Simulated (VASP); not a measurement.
Set up this calculation in VASP 6.6.1, as the native input.

```yaml
Task: relaxation of cell and atoms
Functional: LDA
Potentials_or_basis: VASP PAW LDA potentials, release 64 (Ca_sv, O)
Cutoff: 600 eV
k_mesh: 8 × 8 × 8
Occupations: gaussian, width 0.02 eV
Spin: no spin polarisation
Dipole_correction: no
Further_INCAR_settings: ALGO = Normal; EDIFF = 1e-07; IBRION = 2; EDIFFG = -0.002; NSW = 100; ISIF = 3
```

The structure of CaO lies in POSCAR:

```
CaO
1.0
    0.0000000000      2.3557358099      2.3557358099
    2.3557358099      0.0000000000      2.3557358099
    2.3557358099      2.3557358099      0.0000000000
Ca O
1 1
Direct
    0.0000000000      0.0000000000      0.0000000000
    0.5000000000      0.5000000000      0.5000000000
```

One way to write it, as run:

INCAR

```
PREC = Accurate ; ENCUT = 600
EDIFF = 1E-7 ; ISMEAR = 0
SIGMA = 0.02 ; LREAL = F
LASPH = T ; NELM = 120
ALGO = Normal ; ISIF = 3
LWAVE = F ; LCHARG = F
GGA = CA ; IBRION = 2
NSW = 100 ; EDIFFG = -0.002
GGA_COMPAT = F ; NELMIN = 4
```

KPOINTS

```
regular mesh
0
Gamma
  8 8 8
```

Potentials or basis: VASP PAW LDA potentials, release 64 (Ca_sv, O).

The run is started by

```console
$ cat potpaw_LDA.64/Ca_sv/POTCAR potpaw_LDA.64/O/POTCAR > POTCAR
$ mpirun -np 1 vasp_std > vasp.out
```

It gave:

```yaml
Relaxed_volume: 13.13 Å³/atom
Relaxed_cell: a = 3.336 Å, b = 3.336 Å, c = 3.336 Å, α = 60.00°, β = 60.00°, γ = 60.00°
Space_group_after_relaxing_to_0.1_Å: Fm-3m (No. 225)
Energy_gained_by_relaxing: 0.1 meV/atom
Ionic_steps: 3
Pressure_after_relaxing: 0.0 GPa
Band_gap_on_the_k_mesh: 3.43 eV (least direct gap 3.79 eV)
```

Run time: 39 s on 1 thread of Intel Xeon 8481C (shared host), peak memory 0.15 GiB.
